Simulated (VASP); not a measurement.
# Si3As (P-6m2) in VASP: a series of runs

Runs on Si3As. Level: PBE. Tasks: single point, relaxation of cell and atoms.

Program: VASP 6.6.1. These are calculated values, not measurements. Logs are shortened: lines on timing, memory, paths and dates and some standing lists are left out, and cuts for length are marked.

## 1. The cell of the first run

It takes space group P-6m2 (No. 187, hexagonal). The conventional cell has a = 3.508 Å, b = 3.508 Å, c = 6.464 Å, α = 90.00°, β = 90.00°, γ = 120.00°. Within 3.3 Å of Si (site symmetry -6m2) lie 6 Si at 2.52 Å and 2 As at 3.23 Å. Si (site symmetry 3m) has 4 Si at 2.52 to 3.00 Å and 3 As at 2.67 Å within 3.3 Å. As (site symmetry -6m2) has 8 Si at 2.67 to 3.23 Å and 6 As at 3.51 Å within 3.6 Å.

The cell was generated, and may not be a known phase.

## 2. Single point, PBE

Contents of INCAR:

```
PREC = Accurate
ENCUT = 520
EDIFF = 1E-6
ISMEAR = 0
SIGMA = 0.1
LREAL = False
LASPH = True
NELM = 100
ALGO = Normal
ISIF = 2
LWAVE = False
LCHARG = False
GGA = PE
NBANDS = 16
```

Contents of KPOINTS:

```
regular mesh
0
Gamma
  18 18 8
```

Contents of POSCAR:

```
Si3As
1.0
    3.5082623578      0.0000000000      0.0000000000
   -1.7541311789      3.0382443250      0.0000000000
    0.0000000000      0.0000000000      6.4641480362
Si As
3 1
Direct
    0.3333333333      0.6666666667      0.5000000000
    0.0000000000      0.0000000000      0.7318579701
    0.0000000000      0.0000000000      0.2681420299
    0.3333333333      0.6666666667      0.0000000000
```

Potentials or basis: VASP PAW PBE potentials, release 64 (Si, As).

The run is started by

```sh
$ cat potpaw_PBE.64/Si/POTCAR potpaw_PBE.64/As/POTCAR > POTCAR
$ mpirun -np 1 vasp_std > vasp.out
```

OUTCAR:

```text
PREC = Accurate
   ENCUT = 520
   EDIFF = 1E-6
   ISMEAR = 0
   LREAL = False
   LASPH = True
   NELM = 100
   ISIF = 2
   GGA = PE

 ion  position               nearest neighbor table
   1  0.333  0.667  0.500-   2 2.52   3 2.52   2 2.52   3 2.52   2 2.52   3 2.52
   2  0.000  0.000  0.732-   1 2.52   1 2.52   1 2.52   4 2.67   4 2.67   4 2.67   3 3.00
   3  0.000  0.000  0.268-   1 2.52   1 2.52   1 2.52   4 2.67   4 2.67   4 2.67   2 3.00
   4  0.333  0.667  0.000-   2 2.67   3 2.67   2 2.67   3 2.67   2 2.67   3 2.67

  LATTYP: Found a hexagonal cell.
 ALAT       =     3.5082623578
 C/A-ratio  =     1.8425497802

  Lattice vectors:

 A1 = (   3.5082623578,   0.0000000000,   0.0000000000)
 A2 = (  -1.7541311789,   3.0382443250,   0.0000000000)
 A3 = (   0.0000000000,   0.0000000000,   6.4641480362)

Analysis of symmetry for initial positions (statically):
=====================================================================
 Subroutine PRICEL returns:
 Original cell was already a primitive cell.

 Routine SETGRP: Setting up the symmetry group for a
 hexagonal supercell.

 Subroutine GETGRP returns: Found 12 space group operations
 (whereof 12 operations were pure point group operations)
 out of a pool of 24 trial point group operations.

The static configuration has the point symmetry D_3h.

Analysis of symmetry for dynamics (positions and initial velocities):
=====================================================================
 Subroutine PRICEL returns:
 Original cell was already a primitive cell.

 Routine SETGRP: Setting up the symmetry group for a
 hexagonal supercell.

 Subroutine GETGRP returns: Found 12 space group operations
 (whereof 12 operations were pure point group operations)
 out of a pool of 24 trial point group operations.

The dynamic configuration has the point symmetry D_3h.

 Subroutine INISYM returns: Found 12 space group operations
 (whereof 12 operations are pure point group operations),
 and found     1 'primitive' translations

----------------------------------------------------------------------------------------

                                     Primitive cell

  volume of cell :      68.9011

  direct lattice vectors                    reciprocal lattice vectors
     3.508262358  0.000000000  0.000000000     0.285041396  0.164568727  0.000000000
    -1.754131179  3.038244325  0.000000000     0.000000000  0.329137453  0.000000000
     0.000000000  0.000000000  6.464148036     0.000000000  0.000000000  0.154699427

  length of vectors
     3.508262358  3.508262358  6.464148036     0.329137453  0.329137453  0.154699427

  position of ions in fractional coordinates (direct lattice)
     0.333333333  0.666666667  0.500000000
     0.000000000  0.000000000  0.731857970
     0.000000000  0.000000000  0.268142030
     0.333333333  0.666666667  0.000000000

  ion indices of the primitive-cell ions
   primitive index   ion index
                 1           1
                 2           2
                 3           3
                 4           4

----------------------------------------------------------------------------------------

 KPOINTS: regular mesh

Automatic generation of k-mesh.
 Grid dimensions read from file:
 generate k-points for:   18   18    8

 Generating k-lattice:

  Cartesian coordinates                     Fractional coordinates (reciprocal lattice)
     0.015835633  0.009142707  0.000000000     0.055555556 -0.000000000  0.000000000
     0.000000000  0.018285414  0.000000000     0.000000000  0.055555556  0.000000000
     0.000000000  0.000000000  0.019337428     0.000000000  0.000000000  0.125000000

  Length of vectors
     0.018285414  0.018285414  0.019337428

  Shift w.r.t. Gamma in fractional coordinates (k-lattice)
     0.000000000  0.000000000  0.000000000

 Subroutine IBZKPT returns following result:
 ===========================================

 Found    185 irreducible k-points:

 Following reciprocal coordinates:
            Coordinates               Weight
  0.000000  0.000000  0.000000      1.000000
  0.055556 -0.000000  0.000000      6.000000
  0.111111 -0.000000  0.000000      6.000000
  0.166667  0.000000  0.000000      6.000000
  0.222222  0.000000  0.000000      6.000000
  0.277778  0.000000  0.000000      6.000000
[... 16 lines left out ...]
  0.333333  0.111111  0.000000     12.000000
  0.388889  0.111111  0.000000     12.000000
 [... further k-points ...]
   k-points           NKPTS =    185   k-points in BZ     NKDIM =    185   number of bands    NBANDS=     16
   number of dos      NEDOS =    301   number of ions     NIONS =      4
   total plane-waves  NPLWV =  37632
   dimension x,y,z NGX =    28 NGY =   28 NGZ =   48
   dimension x,y,z NGXF=    56 NGYF=   56 NGZF=   96
   ions per type =               3   1
   NGX,Y,Z   is equivalent  to a cutoff of  13.27, 13.27, 12.34 a.u.
   NGXF,Y,Z  is equivalent  to a cutoff of  26.54, 26.54, 24.69 a.u.
 SYSTEM =  unknown system
   PREC   = accura    normal or accurate (medium, high low for compatibility)
   ISTART =      0    job   : 0-new  1-cont  2-samecut
   ICHARG =      2    charge: 1-file 2-atom 10-const
   ISPIN  =      1    spin polarized calculation?
   LNONCOLLINEAR =      F non collinear calculations
   LSORBIT =      F    spin-orbit coupling
   LASPH  =      T    aspherical Exc in radial PAW
   ENCUT  =  520.0 eV  38.22 Ry    6.18 a.u.   6.52  6.52 12.02*2*pi/ulx,y,z
   NELM   =    100;   NELMIN=  2; NELMDL= -5     # of ELM steps
   EDIFF  = 0.1E-05   stopping-criterion for ELM
   LREAL  =      F    real-space projection
[... 7 lines left out ...]
   TEBEG  =    0.0;   TEEND  =   0.0 temperature during run
   PSTRESS=    0.0 pullay stress
   NELECT =      17.0000    total number of electrons
   NUPDOWN=      -1.0000    fix difference up-down
   EMIN   =  10.00;   EMAX   =-10.00  energy-range for DOS
   EFERMI =   0.00;   METHOD = LEGACY
   ISMEAR =     0;   SIGMA  =   0.10  broadening in eV -4-tet -1-fermi 0-gaus
   EFERMI_NEDOS =   21; number of points for ismear=-14 and -15
   IALGO  =     38    algorithm
   IMIX   =      4    mixing-type and parameters
     AMIX     =   0.40;   BMIX     =  1.00
     AMIX_MAG =   1.60;   BMIX_MAG =  1.00
  volume/ion in A,a.u.               =      17.23       116.24
  Fermi-wavevector in a.u.,A,eV,Ry     =   1.026792  1.940355 14.344646  1.054302
  Thomas-Fermi vector in A             =   2.160703
   LORBIT       =      0    0 simple, 1 ext, 2 COOP (PROOUT), +10 PAW based schemes
   GGA     = PE    functional components
   LHFCALC =     F    Hartree Fock is set to
   AEXX    =    0.0000 exact exchange contribution
   IVDW    =     0    specifies the selected vdW correction
   LEPSILON=     F    determine dielectric tensor
   LRPA    =     F    only Hartree local field effects (RPA)
 non-spin polarized calculation
 Gauss-broadening in eV      SIGMA  =   0.10
  energy-cutoff  :      520.00
  volume of cell :       68.90
 maximum number of plane-waves:      1909
 NGX is ok and might be reduce to    28

 number of electron      17.0000000 magnetization

 Free energy of the ion-electron system (eV)
  ---------------------------------------------------
  ext. energy  EPLUGINS =         0.00000000
  ---------------------------------------------------
  free energy    TOTEN  =       -19.45180282 eV

  energy without entropy =      -19.44229150  energy(sigma->0) =      -19.44704716

 E-fermi :   7.6228     XC(G=0): -10.5192

 val. band max:        7.6224209782   @ k =   0.4444   0.0000   0.1250
 cond. band min:       7.6341427230   @ k =   0.3333   0.2778   0.3750
 fundamental gap:      0.0117217448
 Fermi energy:         7.6228093831

 k-point     1 :       0.0000    0.0000    0.0000
  band No.  band energies     occupation
      1      -6.4012      2.00000
      2      -3.2508      2.00000
      3      -2.1464      2.00000
      4       6.4472      2.00000
      5       7.0904      2.00000
      6       7.0904      2.00000
[... 8 lines left out ...]
     15      12.5028      0.00000
     16      12.7144      0.00000

 k-point     2 :       0.0556   -0.0000    0.0000
  band No.  band energies     occupation
      1      -6.3574      2.00000
      2      -3.2089      2.00000
      3      -2.1008      2.00000
      4       6.3113      2.00000
      5       6.4868      2.00000
      6       6.9656      2.00000
[... 8 lines left out ...]
     15      12.7977      0.00000
     16      12.9338      0.00000

 k-point     3 :       0.1111   -0.0000    0.0000
  band No.  band energies     occupation
      1      -6.2264      2.00000
      2      -3.0842      2.00000
      3      -1.9640      2.00000
      4       5.2362      2.00000
      5       6.6032      2.00000
      6       6.6579      2.00000
[... 8 lines left out ...]
     15      12.9533      0.00000
     16      13.1206      0.00000

 k-point     4 :       0.1667    0.0000    0.0000
  band No.  band energies     occupation
      1      -6.0103      2.00000
      2      -2.8794      2.00000
      3      -1.7374      2.00000
      4       4.1048      2.00000
      5       6.2797      2.00000
      6       6.7807      2.00000
[... 8 lines left out ...]
     15      12.8901      0.00000
     16      13.0822      0.00000
[... 324 lines left out ...]
 k-point    22 :       0.2778    0.1111    0.0000
  band No.  band energies     occupation
      1      -4.7922      2.00000
      2      -1.7909      2.00000
      3      -0.4187      2.00000
      4       0.9957      2.00000
      5       3.7705      2.00000
      6       4.3467      2.00000
[... 8 lines left out ...]
     15      13.3320      0.00000
     16      14.1692      0.00000

 k-point    23 :       0.3333    0.1111    0.0000
  band No.  band energies     occupation
      1      -4.3406      2.00000
      2      -1.4908      2.00000
      3       0.1106      2.00000
      4       0.3141      2.00000
      5       3.0261      2.00000
      6       3.7197      2.00000
[... 8 lines left out ...]
     15      13.0398      0.00000
     16      14.6223      0.00000

 k-point    24 :       0.3889    0.1111    0.0000
  band No.  band energies     occupation
      1      -3.9429      2.00000
      2      -1.4174      2.00000
      3       0.0017      2.00000
      4       0.6343      2.00000
      5       2.4369      2.00000
      6       2.9724      2.00000
[... 8 lines left out ...]
     15      12.9488      0.00000
     16      13.9867      0.00000

 [... further k-points ...]

------------------------ aborting loop because EDIFF is reached ----------------------------------------

  FORCE on cell =-STRESS in cart. coord.  units (eV):
  Direction    XX          YY          ZZ          XY          YZ          ZX
  --------------------------------------------------------------------------------------
  -------------------------------------------------------------------------------------
  Total        0.0191238      0.0191238      0.0273303     -0.0000000      0.0000000      0.0000000
  in kB        0.4446919      0.4446919      0.6355199     -0.0000000      0.0000000      0.0000000
  external PRESSURE =       0.5083012 kB  Pullay stress =       0.0000000 kB

 VOLUME and BASIS-vectors are now :
 -----------------------------------------------------------------------------
  energy-cutoff  :      520.00
  volume of cell :       68.90
      direct lattice vectors                 reciprocal lattice vectors
     3.508262358  0.000000000  0.000000000     0.285041396  0.164568727  0.000000000
    -1.754131179  3.038244325  0.000000000     0.000000000  0.329137453  0.000000000
     0.000000000  0.000000000  6.464148036     0.000000000  0.000000000  0.154699427

 POSITION                                       TOTAL-FORCE (eV/Angst)
 -----------------------------------------------------------------------------------
     -0.00000      2.02550      3.23207        -0.000000     -0.000000      0.000000
      0.00000      0.00000      4.73084        -0.000000      0.000000     -0.015509
      0.00000      0.00000      1.73331        -0.000000     -0.000000      0.015509
     -0.00000      2.02550      0.00000         0.000000      0.000000      0.000000
 -----------------------------------------------------------------------------------
    total drift:                                0.000000     -0.000000     -0.000000

  FREE ENERGIE OF THE ION-ELECTRON SYSTEM (eV)
  ---------------------------------------------------
  free  energy   TOTEN  =       -19.4518028215 eV

  energy  without entropy=      -19.4422914963  energy(sigma->0) =      -19.44704716
```

It took 3.3 min on 1 thread of Intel Xeon 6975P-C (Granite Rapids), shared host; peak memory 0.32 GiB.

Results:

```yaml
Free_energy: -19.4518 eV
Pressure: 0.1 GPa
Largest_force: 0.016 eV/Å
Band_gap_on_the_k_mesh: zero (an odd number of electrons rules out a gap without spin polarisation)
```

Forces on the atoms (eV/Å):
```
Si   0.000  0.000  0.000
Si   0.000  0.000 -0.016
Si   0.000  0.000  0.016
As   0.000  0.000  0.000
```

Caveat: an odd number of electrons without spin polarisation forces a metal; a magnetic or distorted state may lie lower.

## 3. Relaxation of cell and atoms, PBE

Contents of INCAR:

```
PREC = Accurate ; ENCUT = 600
EDIFF = 1E-6 ; ISMEAR = 0
SIGMA = 0.1 ; LREAL = F
LASPH = T ; NELM = 100
ALGO = Normal ; ISIF = 3
LWAVE = F ; LCHARG = F
GGA = PE ; IBRION = 2
NSW = 100 ; EDIFFG = -0.01
```

KPOINTS is that of step 2.

Contents of POSCAR:

```
Si3As
1.0
    3.4918395316      0.0000000000      0.0000000000
   -1.7459197658      3.0240217403      0.0000000000
    0.0000000000      0.0000000000      6.5319503628
Si As
3 1
Direct
    0.3333333333      0.6666666667      0.5000000000
    0.0000000000      0.0000000000      0.7315759193
    0.0000000000      0.0000000000      0.2684240807
    0.3333333333      0.6666666667      0.0000000000
```

Potentials or basis: VASP PAW PBE potentials, release 64 (Si, As).

The run is started by

```sh
$ cat potpaw_PBE.64/Si/POTCAR potpaw_PBE.64/As/POTCAR > POTCAR
$ mpirun -np 1 vasp_std > vasp.out
```

Run time: 9.7 min. Hardware: 1 thread of Intel Xeon 6975P-C (Granite Rapids), shared host; peak memory 0.34 GiB.

Results (log left out):

```yaml
Free_energy: -19.4521 eV
Relaxed_volume: 17.24 Å³/atom
Relaxed_cell: a = 3.511 Å, b = 3.511 Å, c = 6.459 Å, α = 90.00°, β = 90.00°, γ = 120.00°
Space_group_after_relaxing_to_0.1_Å: P-6m2 (No. 187)
Energy_gained_by_relaxing: 0.6 meV/atom
Ionic_steps: 7
Pressure_after_relaxing: 0.0 GPa
Largest_force_after_relaxing: 0.005 eV/Å
Band_gap_on_the_k_mesh: zero (an odd number of electrons rules out a gap without spin polarisation)
```

Forces in eV/Å, atoms in the order of the input:
```
Si   0.000  0.000  0.000
Si   0.000  0.000 -0.005
Si   0.000  0.000  0.005
As   0.000  0.000  0.000
```

Stress tensor (GPa, compression positive):
```
-0.03  0.00  0.00
 0.00 -0.03  0.00
 0.00  0.00  0.09
```

The path:
```tsv
step	energy change (eV)	largest force (eV/Å)	pressure (GPa)	volume (Å³)
1	0.0000	0.0442	-0.24	68.97
2	-0.0013	0.0185	0.14	68.71
3	-0.0014	0.0054	0.32	68.60
4	-0.0020	0.0228	0.06	68.84
5	-0.0021	0.0315	-0.02	68.92
6	-0.0022	0.0237	-0.01	68.94
7	-0.0023	0.0050	0.01	68.97
```

Final structure:
```
CELL_PARAMETERS angstrom
3.51129 0.00000 0.00000
-1.75565 3.04087 0.00000
0.00000 0.00000 6.45905
ATOMIC_POSITIONS crystal
Si 0.33333 0.66667 0.50000
Si 0.00000 0.00000 0.73153
Si 0.00000 0.00000 0.26847
As 0.33333 0.66667 0.00000
```

Levels at points of the mesh, in eV from the Fermi level:
| k point | band 7 | band 8 | band 9 | band 10 | band 11 | band 12 |
| --- | --- | --- | --- | --- | --- | --- |
| (0.00, 0.00, 0.00) | -0.25 | 1.87 | 1.87 | 3.00 | 3.02 | 3.02 |
| (0.50, 0.00, 0.00) | -2.69 | 0.16 | 0.16 | 1.06 | 1.28 | 3.08 |
| (0.00, 0.00, 0.50) | 0.35 | 0.35 | 1.83 | 2.78 | 3.77 | 3.78 |
| (0.50, 0.00, 0.50) | -1.95 | -1.79 | -1.33 | -0.96 | 1.06 | 1.44 |

Caveat: an odd number of electrons without spin polarisation forces a metal; a magnetic or distorted state may lie lower.
